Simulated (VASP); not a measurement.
# ZnS (F-43m) in VASP: a series of runs

ZnS is run at these levels: LDA; tasks: relaxation of cell and atoms, single point.

Everything below comes from runs of VASP 6.6.1. Logs are shortened: lines on timing, memory, paths and dates and some standing lists are left out, and cuts for length are marked.

**1. The cell of the first run**

Symmetry: F-43m, No. 216, cubic system. Conventional cell: a = 5.387 Å, b = 5.387 Å, c = 5.387 Å, α = 90.00°, β = 90.00°, γ = 90.00°. Zn (site symmetry -43m) has 4 S at 2.33 Å within 3.1 Å. S (site symmetry -43m) has 4 Zn at 2.33 Å within 3.1 Å.

**2. Relaxation of cell and atoms, LDA**

Input file INCAR:

```
SYSTEM = ZnS
PREC = Accurate
ENCUT = 500
EDIFF = 1E-7
ISMEAR = 0
SIGMA = 0.02
LREAL = .False.
LASPH = .True.
NELM = 120
ALGO = Normal
ISIF = 3
LWAVE = .False.
LCHARG = .False.
IBRION = 2
NSW = 100
EDIFFG = -0.002
GGA_COMPAT = .False.
NELMIN = 4
```

Input file KPOINTS:

```
regular mesh
0
Gamma
  8 8 8
  0 0 0
```

Input file POSCAR:

```
ZnS
1.0
    0.0000000000      2.6936828800      2.6936828800
    2.6936828800      0.0000000000      2.6936828800
    2.6936828800      2.6936828800      0.0000000000
Zn S
1 1
Direct
    0.0000000000      0.0000000000      0.0000000000
    0.7500000000      0.7500000000      0.7500000000
```

Potentials or basis: VASP PAW LDA potentials, release 64 (Zn, S).

On the command line:

```console
> cat potpaw_LDA.64/Zn/POTCAR potpaw_LDA.64/S/POTCAR > POTCAR
> mpirun -np 1 vasp_std > vasp.out
```

OUTCAR:

```text
SYSTEM = ZnS
   PREC = Accurate
   ENCUT = 500
   EDIFF = 1E-7
   ISMEAR = 0
   LREAL = .False.
   LASPH = .True.
   NELM = 120
   ISIF = 3
   IBRION = 2
   NSW = 100
   EDIFFG = -0.002
   NELMIN = 4

 ion  position               nearest neighbor table
   1  0.000  0.000  0.000-   2 2.33   2 2.33   2 2.33   2 2.33
   2  0.750  0.750  0.750-   1 2.33   1 2.33   1 2.33   1 2.33

  LATTYP: Found a face centered cubic cell.
 ALAT       =     5.3873657600

  Lattice vectors:

 A1 = (   0.0000000000,   2.6936828800,   2.6936828800)
 A2 = (   2.6936828800,   0.0000000000,   2.6936828800)
 A3 = (   2.6936828800,   2.6936828800,   0.0000000000)

Analysis of symmetry for initial positions (statically):
=====================================================================
 Subroutine PRICEL returns:
 Original cell was already a primitive cell.

 Routine SETGRP: Setting up the symmetry group for a
 face centered cubic supercell.

 Subroutine GETGRP returns: Found 24 space group operations
 (whereof 24 operations were pure point group operations)
 out of a pool of 48 trial point group operations.

The static configuration has the point symmetry T_d .

Analysis of symmetry for dynamics (positions and initial velocities):
=====================================================================
 Subroutine PRICEL returns:
 Original cell was already a primitive cell.

 Routine SETGRP: Setting up the symmetry group for a
 face centered cubic supercell.

 Subroutine GETGRP returns: Found 24 space group operations
 (whereof 24 operations were pure point group operations)
 out of a pool of 48 trial point group operations.

The dynamic configuration has the point symmetry T_d .

 Subroutine INISYM returns: Found 24 space group operations
 (whereof 24 operations are pure point group operations),
 and found     1 'primitive' translations

----------------------------------------------------------------------------------------

                                     Primitive cell

  volume of cell :      39.0903

  direct lattice vectors                    reciprocal lattice vectors
     0.000000000  2.693682880  2.693682880    -0.185619474  0.185619474  0.185619474
     2.693682880  0.000000000  2.693682880     0.185619474 -0.185619474  0.185619474
     2.693682880  2.693682880  0.000000000     0.185619474  0.185619474 -0.185619474

  length of vectors
     3.809442862  3.809442862  3.809442862     0.321502360  0.321502360  0.321502360

  position of ions in fractional coordinates (direct lattice)
     0.000000000  0.000000000  0.000000000
     0.750000000  0.750000000  0.750000000

  ion indices of the primitive-cell ions
   primitive index   ion index
                 1           1
                 2           2

----------------------------------------------------------------------------------------

 KPOINTS: regular mesh

Automatic generation of k-mesh.
 Grid dimensions read from file:
 generate k-points for:    8    8    8

 Generating k-lattice:

  Cartesian coordinates                     Fractional coordinates (reciprocal lattice)
    -0.023202434  0.023202434  0.023202434     0.125000000  0.000000000  0.000000000
     0.023202434 -0.023202434  0.023202434     0.000000000  0.125000000  0.000000000
     0.023202434  0.023202434 -0.023202434     0.000000000  0.000000000  0.125000000

  Length of vectors
     0.040187795  0.040187795  0.040187795

  Shift w.r.t. Gamma in fractional coordinates (k-lattice)
     0.000000000  0.000000000  0.000000000

 Subroutine IBZKPT returns following result:
 ===========================================

 Found     29 irreducible k-points:

 Following reciprocal coordinates:
            Coordinates               Weight
  0.000000  0.000000  0.000000      1.000000
  0.125000  0.000000  0.000000      8.000000
  0.250000  0.000000  0.000000      8.000000
  0.375000  0.000000  0.000000      8.000000
  0.500000  0.000000  0.000000      4.000000
  0.125000  0.125000  0.000000      6.000000
[... 16 lines left out ...]
  0.500000  0.250000  0.125000     48.000000
 -0.375000  0.250000  0.125000     24.000000
 [... further k-points ...]
   k-points           NKPTS =     29   k-points in BZ     NKDIM =     29   number of bands    NBANDS=     13
   number of dos      NEDOS =    301   number of ions     NIONS =      2
   total plane-waves  NPLWV =  21952
   dimension x,y,z NGX =    28 NGY =   28 NGZ =   28
   dimension x,y,z NGXF=    56 NGYF=   56 NGZF=   56
   ions per type =               1   1
   NGX,Y,Z   is equivalent  to a cutoff of  12.22, 12.22, 12.22 a.u.
   NGXF,Y,Z  is equivalent  to a cutoff of  24.44, 24.44, 24.44 a.u.
 SYSTEM =  ZnS
   PREC   = accura    normal or accurate (medium, high low for compatibility)
   ISTART =      0    job   : 0-new  1-cont  2-samecut
   ICHARG =      2    charge: 1-file 2-atom 10-const
   ISPIN  =      1    spin polarized calculation?
   LNONCOLLINEAR =      F non collinear calculations
   LSORBIT =      F    spin-orbit coupling
   LASPH  =      T    aspherical Exc in radial PAW
   ENCUT  =  500.0 eV  36.75 Ry    6.06 a.u.   6.95  6.95  6.95*2*pi/ulx,y,z
   NELM   =    120;   NELMIN=  4; NELMDL= -5     # of ELM steps
   EDIFF  = 0.1E-06   stopping-criterion for ELM
   LREAL  =      F    real-space projection
   EDIFFG = -.2E-02   stopping-criterion for IOM
   NSW    =    100    number of steps for IOM
   IBRION =      2    ionic relax: 0-MD 1-quasi-New 2-CG
   NFREE  =      1    steps in history (QN), initial steepest desc. (CG)
   ISIF   =      3    stress and relaxation
   ISYM   =      2    0-nonsym 1-usesym 2-fastsym
   POTIM  = 0.5000    time-step for ionic-motion
   TEBEG  =    0.0;   TEEND  =   0.0 temperature during run
   PSTRESS=    0.0 pullay stress
   NELECT =      18.0000    total number of electrons
   NUPDOWN=      -1.0000    fix difference up-down
   EMIN   =  10.00;   EMAX   =-10.00  energy-range for DOS
   EFERMI =   0.00;   METHOD = LEGACY
   ISMEAR =     0;   SIGMA  =   0.02  broadening in eV -4-tet -1-fermi 0-gaus
   EFERMI_NEDOS =   21; number of points for ismear=-14 and -15
   IALGO  =     38    algorithm
   IMIX   =      4    mixing-type and parameters
     AMIX     =   0.40;   BMIX     =  1.00
     AMIX_MAG =   1.60;   BMIX_MAG =  1.00
  volume/ion in A,a.u.               =      19.55       131.90
  Fermi-wavevector in a.u.,A,eV,Ry     =   1.264181  2.388955 21.744194  1.598153
  Thomas-Fermi vector in A             =   2.397499
   LORBIT       =      0    0 simple, 1 ext, 2 COOP (PROOUT), +10 PAW based schemes
   GGA     = CA    functional components
   LHFCALC =     F    Hartree Fock is set to
   AEXX    =    0.0000 exact exchange contribution
   IVDW    =     0    specifies the selected vdW correction
   LEPSILON=     F    determine dielectric tensor
   LRPA    =     F    only Hartree local field effects (RPA)
 conjugate gradient relaxation of ions
 non-spin polarized calculation
 Gauss-broadening in eV      SIGMA  =   0.02
  energy-cutoff  :      500.00
  volume of cell :       39.09
 maximum number of plane-waves:      1002
   NGX = 13   NGY = 13   NGZ = 13

--------------------------------------- Ionic step        1  -------------------------------------------

 number of electron      18.0000006 magnetization

 Free energy of the ion-electron system (eV)
  ---------------------------------------------------
  ext. energy  EPLUGINS =         0.00000000
  ---------------------------------------------------
  free energy    TOTEN  =        -8.18568888 eV

  energy without entropy =       -8.18568888  energy(sigma->0) =       -8.18568888

------------------------ aborting loop because EDIFF is reached ----------------------------------------

  FORCE on cell =-STRESS in cart. coord.  units (eV):
  Direction    XX          YY          ZZ          XY          YZ          ZX
  --------------------------------------------------------------------------------------
  -------------------------------------------------------------------------------------
  Total       -0.9103308     -0.9103308     -0.9103308      0.0000000      0.0000000     -0.0000000
  in kB      -37.3113047    -37.3113047    -37.3113047      0.0000000      0.0000000     -0.0000000
  external PRESSURE =     -37.3113047 kB  Pullay stress =       0.0000000 kB

 VOLUME and BASIS-vectors are now :
 -----------------------------------------------------------------------------
  energy-cutoff  :      500.00
  volume of cell :       39.09
      direct lattice vectors                 reciprocal lattice vectors
     0.000000000  2.693682880  2.693682880    -0.185619474  0.185619474  0.185619474
     2.693682880  0.000000000  2.693682880     0.185619474 -0.185619474  0.185619474
     2.693682880  2.693682880  0.000000000     0.185619474  0.185619474 -0.185619474
[... 37 lines left out ...]
 POSITION                                       TOTAL-FORCE (eV/Angst)
 -----------------------------------------------------------------------------------
      5.26907      5.26907      5.26907         0.000000      0.000000      0.000000
      3.95180      3.95180      3.95180        -0.000000     -0.000000     -0.000000
 -----------------------------------------------------------------------------------
    total drift:                               -0.000001     -0.000001     -0.000001

  FREE ENERGIE OF THE ION-ELECTRON SYSTEM (eV)
  ---------------------------------------------------
  free  energy   TOTEN  =        -8.2043644397 eV

  energy  without entropy=       -8.2043644397  energy(sigma->0) =       -8.20436444

--------------------------------------- Ionic step        3  -------------------------------------------

 number of electron      18.0000016 magnetization

 Free energy of the ion-electron system (eV)
  ---------------------------------------------------
  ext. energy  EPLUGINS =         0.00000000
  ---------------------------------------------------
  free energy    TOTEN  =        -8.20793043 eV

  energy without entropy =       -8.20793043  energy(sigma->0) =       -8.20793043

 E-fermi :   2.5866     XC(G=0): -10.3026

 val. band max:        2.4837807457   @ k =   0.0000   0.0000   0.0000
 cond. band min:       4.6303598635   @ k =   0.0000   0.0000   0.0000
 fundamental gap:      2.1465791178
 Fermi energy:         2.5865926293

 k-point     1 :       0.0000    0.0000    0.0000
  band No.  band energies     occupation
      1     -11.0413      2.00000
      2      -4.2592      2.00000
      3      -4.2592      2.00000
      4      -4.2592      2.00000
      5      -3.7097      2.00000
      6      -3.7097      2.00000
      7       2.4838      2.00000
      8       2.4838      2.00000
      9       2.4838      2.00000
     10       4.6304      0.00000
     11       8.6951      0.00000
     12       8.6951      0.00000
     13       8.6951      0.00000

 k-point     2 :       0.1250    0.0000    0.0000
  band No.  band energies     occupation
      1     -10.9099      2.00000
      2      -4.2627      2.00000
      3      -4.2359      2.00000
      4      -4.2359      2.00000
      5      -3.7118      2.00000
      6      -3.7118      2.00000
      7       1.2855      2.00000
      8       2.3172      2.00000
      9       2.3172      2.00000
     10       5.4689      0.00000
     11       8.6293      0.00000
[... 339 lines left out ...]
 k-point    24 :      -0.3750    0.2500    0.1250
  band No.  band energies     occupation
      1      -9.8040      2.00000
      2      -4.1269      2.00000
      3      -4.0584      2.00000
      4      -3.7822      2.00000
      5      -3.6963      2.00000
      6      -3.3991      2.00000
      7      -2.8136      2.00000
      8      -0.1076      2.00000
      9       0.8528      2.00000
     10       7.3640      0.00000
     11       8.2096      0.00000
     12      10.3118      0.00000
     13      11.5059      0.00000

 [... further k-points ...]

------------------------ aborting loop because EDIFF is reached ----------------------------------------

  FORCE on cell =-STRESS in cart. coord.  units (eV):
  Direction    XX          YY          ZZ          XY          YZ          ZX
  --------------------------------------------------------------------------------------
  -------------------------------------------------------------------------------------
  Total       -0.0025445     -0.0025445     -0.0025445      0.0000000     -0.0000000      0.0000000
  in kB       -0.1094082     -0.1094082     -0.1094082      0.0000000     -0.0000000      0.0000000
  external PRESSURE =      -0.1094082 kB  Pullay stress =       0.0000000 kB

 VOLUME and BASIS-vectors are now :
 -----------------------------------------------------------------------------
  energy-cutoff  :      500.00
  volume of cell :       37.26
      direct lattice vectors                 reciprocal lattice vectors
     0.000000000  2.651003945  2.651003945    -0.188607792  0.188607792  0.188607792
     2.651003945  0.000000000  2.651003945     0.188607792 -0.188607792  0.188607792
     2.651003945  2.651003945 -0.000000000     0.188607792  0.188607792 -0.188607792

 POSITION                                       TOTAL-FORCE (eV/Angst)
 -----------------------------------------------------------------------------------
      0.00000      0.00000      0.00000        -0.000000      0.000000      0.000000
      3.97651      3.97651      3.97651         0.000000     -0.000000     -0.000000
 -----------------------------------------------------------------------------------
    total drift:                               -0.000001     -0.000001     -0.000001

  FREE ENERGIE OF THE ION-ELECTRON SYSTEM (eV)
  ---------------------------------------------------
  free  energy   TOTEN  =        -8.2079304277 eV

  energy  without entropy=       -8.2079304277  energy(sigma->0) =       -8.20793043

 reached required accuracy - stopping structural energy minimisation
```

Wall time 44 s (1 thread of Intel Xeon (Emerald Rapids), shared host); peak memory 0.15 GiB.

Results:

| Property | Result |
| --- | --- |
| Free energy | -8.2079 eV |
| Relaxed volume | 18.63 Å³/atom |
| Relaxed cell | a = 3.749 Å, b = 3.749 Å, c = 3.749 Å, α = 60.00°, β = 60.00°, γ = 60.00° |
| Space group after relaxing (to 0.1 Å) | F-43m (No. 216) |
| Energy gained by relaxing | 11.1 meV/atom |
| Ionic steps | 3 |
| Pressure after relaxing | 0.0 GPa |
| Band gap on the k mesh | 2.15 eV |

Step by step:
```
step  energy change (eV)  largest force (eV/Å)  pressure (GPa)  volume (Å³)
   1              0.0000                0.0000           -3.73        39.09
   2             -0.0187                0.0000            1.72        36.57
   3             -0.0222                0.0000           -0.01        37.26
```

Final structure:
```cif
data_structure
_symmetry_space_group_name_H-M 'P 1'
_symmetry_Int_Tables_number 1
_cell_length_a 3.7491
_cell_length_b 3.7491
_cell_length_c 3.7491
_cell_angle_alpha 60.000
_cell_angle_beta 60.000
_cell_angle_gamma 60.000
_cell_volume 37.26
loop_
_atom_site_label
_atom_site_type_symbol
_atom_site_fract_x
_atom_site_fract_y
_atom_site_fract_z
_atom_site_occupancy
Zn1 Zn 0.00000 0.00000 0.00000 1
S1 S 0.75000 0.75000 0.75000 1
```

[end of part 1 of 2]
